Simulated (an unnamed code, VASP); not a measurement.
## Two plane-wave programs on SnO

File INCAR:

```
SYSTEM = SnO
PREC = Accurate
ENCUT = 520
EDIFF = 1E-7
ISMEAR = 0
SIGMA = 0.15
LREAL = .FALSE.
LASPH = .TRUE.
NELM = 60
ALGO = Normal
ISIF = 2
LWAVE = .FALSE.
LCHARG = .FALSE.
NBANDS = 28
```

The input KPOINTS:

```
regular mesh
0
G
  10 10 8
  0 0 0
```

The input POSCAR:

```
SnO
1.0
    3.7093000000      0.0000000000      0.0000000000
    0.0000000000      3.7093000000      0.0000000000
    0.0000000000      0.0000000000      4.8890000000
Sn O
2 2
Direct
    0.0000000000      0.5000000000      0.2455950842
    0.5000000000      0.0000000000      0.7544049158
    0.0000000000      0.0000000000      0.0000000000
    0.5000000000      0.5000000000      0.0000000000
```

Input for the unnamed code:

```yaml
crystal:
  lattice:
    - [3.7093, 0.0, 0.0]
    - [0.0, 3.7093, 0.0]
    - [0.0, 0.0, 4.889]
  atoms:
    - { symbol: Sn, position: [0.0, 0.5, 0.2455950842] }
    - { symbol: Sn, position: [0.5, 0.0, 0.7544049158] }
    - { symbol: O, position: [0.0, 0.0, 0.0] }
    - { symbol: O, position: [0.5, 0.5, 0.0] }
basis:
  ecutwfc: 520.0
kpoints:
  mp_grid: { grid: [10, 10, 8] }
hamiltonian:
  xc: lda
  pseudopotentials: { kind: paw, paw: { folder: soft_1 } }
scf:
  occupations: { method: gaussian, width: 0.15 }
output:
  forces: true
  stress: true
  eigenvalues: true
```

Alike in both runs: task single point; functional LDA; k mesh 10 × 10 × 8; occupations gaussian, width 0.15 eV; no spin polarisation.

|  | VASP | unnamed code |
| --- | --- | --- |
| version | VASP 6.6.1 | unnamed code |
| potentials or method | VASP PAW LDA potentials, release 64 (Sn_d, O), cutoff 520 eV | scalar-relativistic, plane waves, PAW |
| valence electrons in the cell | 40 | 40 |

The unnamed code gave:

| Property | Result |
| --- | --- |
| gap on the k mesh at the Fermi level (eV) | none |
| pressure (GPa) | -1.1 |
| traceless stress, the component that is largest in VASP (GPa) | -3.52 |
| rms of the force components (eV/Å) | 0.250 |

Task: Estimate VASP's values.

Result: gap on the k mesh at the Fermi level (eV): none; pressure (GPa): -0.6; traceless stress, the component that is largest in VASP (GPa): -3.48; rms of the force components (eV/Å): 0.193.

LDA's correlation is that of Perdew and Zunger in VASP and of Perdew and Wang (1992) in the unnamed code. Atom by atom the forces differ by 0.057 eV/Å (rms over components). A gap of «none» marks a metal or a gap that the smearing closes.

Time and hardware:

|  | unnamed code | VASP |
| --- | --- | --- |
| wall time | 16 s | not given |
| run on | 1 thread | 1 core |
| processor | AMD EPYC 7R43 (Zen 3) | AMD EPYC 9R45 (Zen 5) |
| launch command | `dft run input.yaml --threads 1 --pin off --max-ram 2048MiB --backend cpu --events-out ev --progress --plain --runs-dir out` | `mpirun -np 1 vasp_std > vasp.out` |

Each run was timed once on a host shared with other jobs, which can slow it. A time includes anything else that the run computed. The unnamed code was a development build.
